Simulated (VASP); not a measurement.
# BAs2 (I4/mmm) in VASP: a series of runs

BAs2 is run at these levels: PBE; tasks: single point, relaxation of cell and atoms.

Program: VASP 6.6.1. These are calculated values, not measurements. Logs are shortened: lines on timing, memory, paths and dates and some standing lists are left out, and cuts for length are marked.

## (1) The cell of the first run

Symmetry: I4/mmm, No. 139, tetragonal system. The conventional cell has a = 7.430 Å, b = 7.430 Å, c = 4.223 Å, α = 90.00°, β = 90.00°, γ = 90.00°. B (site symmetry 4mm) has 1 B at 1.64 Å and 4 As at 2.23 Å within 2.3 Å. As (site symmetry m2m) has 2 B at 2.23 Å and 2 As at 2.57 Å within 3.0 Å.

The cell was generated, and may not be a known phase.

## (2) Single point, PBE

Input file INCAR:

```
ALGO = Normal
EDIFF = 1E-6
ENCUT = 520
GGA = PE
ISIF = 2
ISMEAR = 0
LASPH = True
LCHARG = False
LREAL = False
LWAVE = False
NBANDS = 22
NELM = 60
PREC = Accurate
SIGMA = 0.1
```

Input file KPOINTS:

```
k-points
0
Gamma
  10 10 10
```

Input file POSCAR:

```
BAs2
1.0
   -3.7151465499      3.7151465499      2.1115051719
    3.7151465499     -3.7151465499      2.1115051719
    3.7151465499      3.7151465499     -2.1115051719
B As
2 4
Direct
    0.6939741090      0.6939741090      0.0000000000
    0.3060258910      0.3060258910      0.0000000000
    0.0000000000      0.7550110247      0.7550110247
    0.0000000000      0.2449889753      0.2449889753
    0.7550110247      0.0000000000      0.7550110247
    0.2449889753      0.0000000000      0.2449889753
```

Potentials or basis: VASP PAW PBE potentials, release 64 (B, As).

Run with:

```
$ cat potpaw_PBE.64/B/POTCAR potpaw_PBE.64/As/POTCAR > POTCAR
$ mpirun -np 1 vasp_std > vasp.out
```

OUTCAR:

```text
EDIFF = 1E-6
   ENCUT = 520
   GGA = PE
   ISIF = 2
   ISMEAR = 0
   LASPH = True
   LREAL = False
   NELM = 60
   PREC = Accurate

 ion  position               nearest neighbor table
   1  0.694  0.694  0.000-   2 1.64   4 2.23   6 2.23   3 2.23   5 2.23
   2  0.306  0.306  0.000-   1 1.64   4 2.23   6 2.23   3 2.23   5 2.23
   3  0.000  0.755  0.755-   2 2.23   1 2.23   5 2.57   6 2.57
   4  0.000  0.245  0.245-   2 2.23   1 2.23   6 2.57   5 2.57
   5  0.755  0.000  0.755-   2 2.23   1 2.23   3 2.57   4 2.57
   6  0.245  0.000  0.245-   2 2.23   1 2.23   4 2.57   3 2.57

  LATTYP: Found a body centered tetragonal cell.
 ALAT       =     7.4302930998
 C/A-ratio  =     0.5683504388

  Lattice vectors:

 A1 = (  -3.7151465499,   3.7151465499,   2.1115051719)
 A2 = (   3.7151465499,  -3.7151465499,   2.1115051719)
 A3 = (   3.7151465499,   3.7151465499,  -2.1115051719)

Analysis of symmetry for initial positions (statically):
=====================================================================
 Subroutine PRICEL returns:
 Original cell was already a primitive cell.

 Routine SETGRP: Setting up the symmetry group for a
 body centered tetragonal supercell.

 Subroutine GETGRP returns: Found 16 space group operations
 (whereof 16 operations were pure point group operations)
 out of a pool of 16 trial point group operations.

The static configuration has the point symmetry D_4h.

Analysis of symmetry for dynamics (positions and initial velocities):
=====================================================================
 Subroutine PRICEL returns:
 Original cell was already a primitive cell.

 Routine SETGRP: Setting up the symmetry group for a
 body centered tetragonal supercell.

 Subroutine GETGRP returns: Found 16 space group operations
 (whereof 16 operations were pure point group operations)
 out of a pool of 16 trial point group operations.

The dynamic configuration has the point symmetry D_4h.

 Subroutine INISYM returns: Found 16 space group operations
 (whereof 16 operations are pure point group operations),
 and found     1 'primitive' translations

----------------------------------------------------------------------------------------

                                     Primitive cell

  volume of cell :     116.5746

  direct lattice vectors                    reciprocal lattice vectors
    -3.715146550  3.715146550  2.111505172     0.000000000  0.134584193  0.236797904
     3.715146550 -3.715146550  2.111505172     0.134584193  0.000000000  0.236797904
     3.715146550  3.715146550 -2.111505172     0.134584193  0.134584193  0.000000000

  length of vectors
     5.662427206  5.662427206  5.662427206     0.272371350  0.272371350  0.190330791

  position of ions in fractional coordinates (direct lattice)
     0.693974109  0.693974109  0.000000000
     0.306025891  0.306025891  0.000000000
     0.000000000  0.755011025  0.755011025
     0.000000000  0.244988975  0.244988975
     0.755011025  0.000000000  0.755011025
     0.244988975  0.000000000  0.244988975

  ion indices of the primitive-cell ions
   primitive index   ion index
                 1           1
                 2           2
                 3           3
                 4           4
                 5           5
                 6           6

----------------------------------------------------------------------------------------

 KPOINTS: k-points

Automatic generation of k-mesh.
 Grid dimensions read from file:
 generate k-points for:   10   10   10

 Generating k-lattice:

  Cartesian coordinates                     Fractional coordinates (reciprocal lattice)
     0.000000000  0.013458419  0.023679790     0.100000000 -0.000000000  0.000000000
     0.013458419  0.000000000  0.023679790    -0.000000000  0.100000000  0.000000000
     0.013458419  0.013458419  0.000000000     0.000000000  0.000000000  0.100000000

  Length of vectors
     0.027237135  0.027237135  0.019033079

  Shift w.r.t. Gamma in fractional coordinates (k-lattice)
     0.000000000  0.000000000  0.000000000

 Subroutine IBZKPT returns following result:
 ===========================================

 Found    102 irreducible k-points:

 Following reciprocal coordinates:
            Coordinates               Weight
  0.000000  0.000000  0.000000      1.000000
  0.100000  0.000000 -0.000000      8.000000
  0.200000  0.000000 -0.000000      8.000000
  0.300000  0.000000 -0.000000      8.000000
  0.400000  0.000000 -0.000000      8.000000
  0.500000  0.000000  0.000000      4.000000
[... 16 lines left out ...]
  0.300000  0.300000 -0.000000      8.000000
  0.400000  0.300000 -0.000000     16.000000
 [... further k-points ...]
   k-points           NKPTS =    102   k-points in BZ     NKDIM =    102   number of bands    NBANDS=     22
   number of dos      NEDOS =    301   number of ions     NIONS =      6
   total plane-waves  NPLWV =  74088
   dimension x,y,z NGX =    42 NGY =   42 NGZ =   42
[... 29 lines left out ...]
   ISMEAR =     0;   SIGMA  =   0.10  broadening in eV -4-tet -1-fermi 0-gaus
   EFERMI_NEDOS =   21; number of points for ismear=-14 and -15
   IALGO  =     38    algorithm
   IMIX   =      4    mixing-type and parameters
     AMIX     =   0.40;   BMIX     =  1.00
     AMIX_MAG =   1.60;   BMIX_MAG =  1.00
  volume/ion in A,a.u.               =      19.43       131.11
  Fermi-wavevector in a.u.,A,eV,Ry     =   0.992806  1.876132 13.410782  0.985665
  Thomas-Fermi vector in A             =   2.124644
   LORBIT       =      0    0 simple, 1 ext, 2 COOP (PROOUT), +10 PAW based schemes
   GGA     = PE    functional components
   LHFCALC =     F    Hartree Fock is set to
   AEXX    =    0.0000 exact exchange contribution
   IVDW    =     0    specifies the selected vdW correction
   LEPSILON=     F    determine dielectric tensor
   LRPA    =     F    only Hartree local field effects (RPA)
 non-spin polarized calculation
 Gauss-broadening in eV      SIGMA  =   0.10
  energy-cutoff  :      520.00
  volume of cell :      116.57
 maximum number of plane-waves:      3168
   NGX = 21   NGY = 21   NGZ = 21

 number of electron      25.9999999 magnetization

 Free energy of the ion-electron system (eV)
  ---------------------------------------------------
  ext. energy  EPLUGINS =         0.00000000
  ---------------------------------------------------
  free energy    TOTEN  =       -28.96492288 eV

  energy without entropy =      -28.95468465  energy(sigma->0) =      -28.95980376

 E-fermi :   4.1970     XC(G=0):  -9.4960

 val. band max:        4.1911177862   @ k =  -0.3000   0.5000   0.3000
 cond. band min:       4.2064631902   @ k =  -0.4000   0.2000   0.1000
 fundamental gap:      0.0153454040
 Fermi energy:         4.1970255254

 k-point     1 :       0.0000    0.0000    0.0000
  band No.  band energies     occupation
      1     -11.0993      2.00000
      2      -7.1585      2.00000
      3      -7.1585      2.00000
      4      -3.5641      2.00000
      5      -3.4881      2.00000
      6      -1.6084      2.00000
[... 14 lines left out ...]
     21       9.6154      0.00000
     22      10.5917      0.00000

 k-point     2 :       0.1000    0.0000   -0.0000
  band No.  band energies     occupation
      1     -11.0510      2.00000
      2      -7.1742      2.00000
      3      -7.1583      2.00000
      4      -3.5877      2.00000
      5      -3.4421      2.00000
      6      -2.4259      2.00000
[... 14 lines left out ...]
     21       9.3952      0.00000
     22      10.7312      0.00000

 k-point     3 :       0.2000    0.0000   -0.0000
  band No.  band energies     occupation
      1     -10.9173      2.00000
      2      -7.2116      2.00000
      3      -7.1559      2.00000
      4      -3.8377      2.00000
      5      -3.4586      2.00000
      6      -2.9729      2.00000
[... 14 lines left out ...]
     21       9.2063      0.00000
     22      10.9188      0.00000
[... 476 lines left out ...]
 k-point    23 :       0.3000    0.3000   -0.0000
  band No.  band energies     occupation
      1     -10.4961      2.00000
      2      -7.4664      2.00000
      3      -7.1610      2.00000
      4      -4.7123      2.00000
      5      -4.5012      2.00000
      6      -1.7789      2.00000
[... 14 lines left out ...]
     21       9.7582      0.00000
     22      10.2357      0.00000

 k-point    24 :       0.4000    0.3000   -0.0000
  band No.  band energies     occupation
      1     -10.5836      2.00000
      2      -7.7235      2.00000
      3      -7.0684      2.00000
      4      -4.4972      2.00000
      5      -4.2767      2.00000
      6      -1.7049      2.00000
[... 14 lines left out ...]
     21       9.4601      0.00000
     22      10.4160      0.00000

 [... further k-points ...]

------------------------ aborting loop because EDIFF is reached ----------------------------------------

  FORCE on cell =-STRESS in cart. coord.  units (eV):
  Direction    XX          YY          ZZ          XY          YZ          ZX
  --------------------------------------------------------------------------------------
  -------------------------------------------------------------------------------------
  Total        0.2971873      0.2971873      0.1183546      0.0000000      0.0000000      0.0000000
  in kB        4.0844798      4.0844798      1.6266406      0.0000000      0.0000000      0.0000000
  external PRESSURE =       3.2652001 kB  Pullay stress =       0.0000000 kB

 VOLUME and BASIS-vectors are now :
 -----------------------------------------------------------------------------
  energy-cutoff  :      520.00
  volume of cell :      116.57
      direct lattice vectors                 reciprocal lattice vectors
    -3.715146550  3.715146550  2.111505172     0.000000000  0.134584193  0.236797904
     3.715146550 -3.715146550  2.111505172     0.134584193  0.000000000  0.236797904
     3.715146550  3.715146550 -2.111505172     0.134584193  0.134584193  0.000000000

 POSITION                                       TOTAL-FORCE (eV/Angst)
 -----------------------------------------------------------------------------------
      0.00000      0.00000      2.93066        -0.000000      0.000000     -0.045489
      0.00000      0.00000      1.29235        -0.000000     -0.000000      0.045489
      5.60995      0.00000      0.00000        -0.083747     -0.000000      0.000000
      1.82034      0.00000      0.00000         0.083747      0.000000      0.000000
      0.00000      5.60995      0.00000        -0.000000     -0.083747      0.000000
      0.00000      1.82034      0.00000        -0.000000      0.083747      0.000000
 -----------------------------------------------------------------------------------
    total drift:                               -0.000000      0.000000      0.000000

  FREE ENERGIE OF THE ION-ELECTRON SYSTEM (eV)
  ---------------------------------------------------
  free  energy   TOTEN  =       -28.9649228788 eV

  energy  without entropy=      -28.9546846462  energy(sigma->0) =      -28.95980376
```

It took 5.4 min on 1 thread of Intel Xeon 6975P-C (Granite Rapids), shared host; peak memory 0.39 GiB.

What came out:

- Free energy: -28.9649 eV
- Pressure: 0.3 GPa
- Largest force: 0.084 eV/Å
- Band gap on the k mesh: zero (bands 13 and 14 overlap by 0.39 eV)

Forces on the atoms (eV/Å):
```
B    0.000  0.000 -0.045
B    0.000  0.000  0.045
As  -0.084  0.000  0.000
As   0.084  0.000  0.000
As   0.000 -0.084  0.000
As   0.000  0.084  0.000
```

Caveat: semilocal functionals underestimate gaps, and a narrow one can read as zero.

## (3) Relaxation of cell and atoms, PBE

This run uses another cell than the first one, of 19.31 Å³/atom.

Input file INCAR:

```
SYSTEM = BAs2
ALGO     = Normal         ! electronic algorithm
EDIFF    = 1E-6           ! SCF threshold, eV
EDIFFG   = -0.04          ! ionic threshold
ENCUT    = 600            ! plane-wave cutoff, eV
GGA      = PE             ! functional
IBRION   = 2              ! ionic algorithm
ISIF     = 3              ! what is computed and relaxed
ISMEAR   = 0              ! smearing method
LASPH    = .TRUE.         ! aspherical terms in the spheres
LCHARG   = .FALSE.        ! write CHGCAR
LREAL    = .FALSE.        ! projectors in reciprocal space
LWAVE    = .FALSE.        ! write WAVECAR
NELM     = 100            ! most SCF steps
NSW      = 90             ! ionic steps
PREC     = Accurate       ! precision mode
SIGMA    = 0.1            ! smearing width, eV
```

Input file KPOINTS:

```
k-points
0
G
  6 6 6
  0 0 0
```

Input file POSCAR:

```
BAs2
1.0
   -3.6995261178      3.6995261178      2.1163912353
    3.6995261178     -3.6995261178      2.1163912353
    3.6995261178      3.6995261178     -2.1163912353
B As
2 4
Direct
    0.6937469522      0.6937469522      0.0000000000
    0.3062530478      0.3062530478      0.0000000000
    0.0000000000      0.7542394150      0.7542394150
    0.0000000000      0.2457605850      0.2457605850
    0.7542394150      0.0000000000      0.7542394150
    0.2457605850      0.0000000000      0.2457605850
```

Potentials or basis: VASP PAW PBE potentials, release 64 (B, As).

Run with:

```
$ cat potpaw_PBE.64/B/POTCAR potpaw_PBE.64/As/POTCAR > POTCAR
$ mpirun -np 1 vasp_std > vasp.out
```

Run time: 5 min. Hardware: 1 thread of Intel Xeon 6975P-C (Granite Rapids), shared host; peak memory 0.37 GiB.

Results (log left out):

```yaml
Free_energy: -28.9692 eV
Relaxed_volume: 19.38 Å³/atom
Relaxed_cell: a = 5.653 Å, b = 5.653 Å, c = 5.653 Å, α = 98.06°, β = 98.06°, γ = 136.03°
Space_group_after_relaxing_to_0.1_Å: I4/mmm (No. 139)
Energy_gained_by_relaxing: 0.3 meV/atom
Ionic_steps: 5
Pressure_after_relaxing: -0.1 GPa
Largest_force_after_relaxing: 0.026 eV/Å
Band_gap_on_the_k_mesh: zero (bands 13 and 14 overlap by 0.32 eV)
```

Forces on the atoms (eV/Å):
```
B    0.000  0.000 -0.026
B    0.000  0.000  0.026
As  -0.001  0.000  0.000
As   0.001  0.000  0.000
As   0.000 -0.001  0.000
As   0.000  0.001  0.000
```

Stress tensor (GPa, compression positive):
```
-0.04  0.00  0.00
 0.00 -0.04  0.00
 0.00  0.00 -0.13
```

The path:
| step | energy change (eV) | largest force (eV/Å) | pressure (GPa) | volume (Å³) |
| --- | --- | --- | --- | --- |
| 1 | 0.0000 | 0.1186 | 0.44 | 115.86 |
| 2 | 0.0004 | 0.1604 | -0.53 | 116.77 |
| 3 | -0.0015 | 0.0419 | -0.02 | 116.29 |
| 4 | -0.0015 | 0.0443 | -0.02 | 116.29 |
| 5 | -0.0016 | 0.0256 | -0.07 | 116.29 |

Final structure:
```yaml
crystal:
  lattice:
    - [-3.70653, 3.70653, 2.11609]
    - [3.70653, -3.70653, 2.11609]
    - [3.70653, 3.70653, -2.11609]
  atoms:
    - { symbol: B, position: [0.69383, 0.69383, 0.00000] }
    - { symbol: B, position: [0.30617, 0.30617, 0.00000] }
    - { symbol: As, position: [0.00000, 0.75378, 0.75378] }
    - { symbol: As, position: [0.00000, 0.24622, 0.24622] }
    - { symbol: As, position: [0.75378, 0.00000, 0.75378] }
    - { symbol: As, position: [0.24622, 0.00000, 0.24622] }
```

Levels at points of the mesh, in eV from the Fermi level:
```csv
k point,band 11,band 12,band 13,band 14,band 15,band 16
"(0.00, 0.00, 0.00)",-2.30,-2.30,-0.46,0.17,0.17,2.12
"(0.50, 0.00, 0.00)",-2.30,-2.01,-0.07,0.37,1.04,1.57
"(0.50, 0.50, 0.00)",-2.18,-1.41,-0.89,1.10,1.17,2.36
"(0.50, 0.50, 0.50)",-1.80,-1.80,-0.12,-0.12,0.82,1.67
```

Caveat: semilocal functionals underestimate gaps, and a narrow one can read as zero.

## (4) Relaxation of cell and atoms, PBE

This run uses another cell than the first one, of 19.33 Å³/atom.

Input file INCAR:

```
SYSTEM = BAs2
  ALGO = Normal
  EDIFF = 1E-7
  EDIFFG = -0.01
  ENCUT = 600
  GGA = PE
  IBRION = 2
  ISIF = 3
  ISMEAR = 0
  LASPH = .TRUE.
  LCHARG = .FALSE.
  LREAL = .FALSE.
  LWAVE = .FALSE.
  NELM = 60
  NSW = 100
  PREC = Accurate
  SIGMA = 0.1
```

Input file KPOINTS:

```
k-points
0
G
  10 10 10
  0 0 0
```

Input file POSCAR:

```
BAs2
1.0
   -3.7037992836      3.7037992836      2.1138585093
    3.7037992836     -3.7037992836      2.1138585093
    3.7037992836      3.7037992836     -2.1138585093
B As
2 4
Direct
    0.6939232818      0.6939232818      0.0000000000
    0.3060767182      0.3060767182      0.0000000000
    0.0000000000      0.7541130171      0.7541130171
    0.0000000000      0.2458869829      0.2458869829
    0.7541130171      0.0000000000      0.7541130171
    0.2458869829      0.0000000000      0.2458869829
```

Run with:

```
$ cat potpaw_PBE.64/B/POTCAR potpaw_PBE.64/As/POTCAR > POTCAR
$ mpirun -np 1 vasp_std > vasp.out
```

It took 20 min on 1 thread of Intel Xeon 6975P-C (Granite Rapids), shared host; peak memory 0.49 GiB.

Results (log left out):

| Item | Value |
| --- | --- |
| Free energy | -28.9673 eV |
| Relaxed volume | 19.38 Å³/atom |
| Relaxed cell | a = 5.654 Å, b = 5.654 Å, c = 5.654 Å, α = 98.04°, β = 98.04°, γ = 136.08° |
| Space group after relaxing (to 0.1 Å) | I4/mmm (No. 139) |
| Energy gained by relaxing | 0.1 meV/atom |
| Ionic steps | 6 |
| Pressure after relaxing | 0.0 GPa |
| Band gap on the k mesh | zero (bands 13 and 14 overlap by 0.38 eV) |

Forces in eV/Å, atoms in the order of the input:
```
B    0.000  0.000  0.000
B    0.000  0.000  0.000
As   0.002  0.000  0.000
As  -0.002  0.000  0.000
As   0.000  0.002  0.000
As   0.000 -0.002  0.000
```

The path:
```tsv
step	energy change (eV)	largest force (eV/Å)	pressure (GPa)	volume (Å³)
1	0.0000	0.0596	0.27	115.99
2	0.0003	0.1141	-0.28	116.54
3	-0.0005	0.0192	0.02	116.24
4	-0.0005	0.0207	0.02	116.24
5	-0.0005	0.0132	-0.02	116.29
6	-0.0005	0.0023	-0.01	116.27
```

Final structure:
```cif
data_structure
_symmetry_space_group_name_H-M 'P 1'
_symmetry_Int_Tables_number 1
_cell_length_a 5.6539
_cell_length_b 5.6539
_cell_length_c 5.6539
_cell_angle_alpha 98.038
_cell_angle_beta 98.038
_cell_angle_gamma 136.081
_cell_volume 116.27
loop_
_atom_site_label
_atom_site_type_symbol
_atom_site_fract_x
_atom_site_fract_y
_atom_site_fract_z
_atom_site_occupancy
B1 B 0.69375 0.69375 0.00000 1
B2 B 0.30625 0.30625 0.00000 1
As1 As 0.00000 0.75393 0.75393 1
As2 As 0.00000 0.24607 0.24607 1
As3 As 0.75393 0.00000 0.75393 1
As4 As 0.24607 0.00000 0.24607 1
```

Levels at points of the mesh, in eV from the Fermi level:
```
           k point  band 10  band 11  band 12  band 13  band 14  band 15  band 16  band 17
(0.00, 0.00, 0.00)    -3.43    -2.32    -2.32    -0.48     0.14     0.14     2.09     2.79
(0.50, 0.00, 0.00)    -3.25    -2.33    -2.04    -0.10     0.34     1.01     1.55     2.10
(0.50, 0.50, 0.00)    -2.86    -2.21    -1.44    -0.92     1.08     1.14     2.33     2.41
(0.50, 0.50, 0.50)    -2.37    -1.83    -1.83    -0.15    -0.15     0.79     1.65     1.66
```

Caveat: semilocal functionals underestimate gaps, and a narrow one can read as zero.

## (5) Summary

```csv
task,cell,k mesh,cutoff (eV),gap on the mesh (eV),pressure (GPa),relaxed volume (Å³/atom),largest force (eV/Å)
single point,"a = 5.662 Å, angles 98.0, 98.0, 136.2°, 6 atoms, atomic positions A",10 × 10 × 10,520,none,0.3,-,0.08
relaxation of cell and atoms,"relaxed from a = 5.644 Å, angles 98.1, 98.1, 136.0°, 6 atoms, atomic positions B",6 × 6 × 6,600,none,-0.1,19.38,0.03
relaxation of cell and atoms,"relaxed from a = 5.648 Å, angles 98.1, 98.1, 136.0°, 6 atoms, atomic positions C",10 × 10 × 10,600,none,0.0,19.38,-
```

Alike in all rows: level PBE; potentials or basis VASP PAW PBE potentials, release 64 (B, As); no spin polarisation; smearing gaussian 0.1 eV.

Caveats: semilocal functionals underestimate gaps, and a narrow one can read as zero.

Absolute energies hang on the potentials; compare differences alone.

The gap in the log of VASP goes by the Fermi energy; the results here count the filled bands.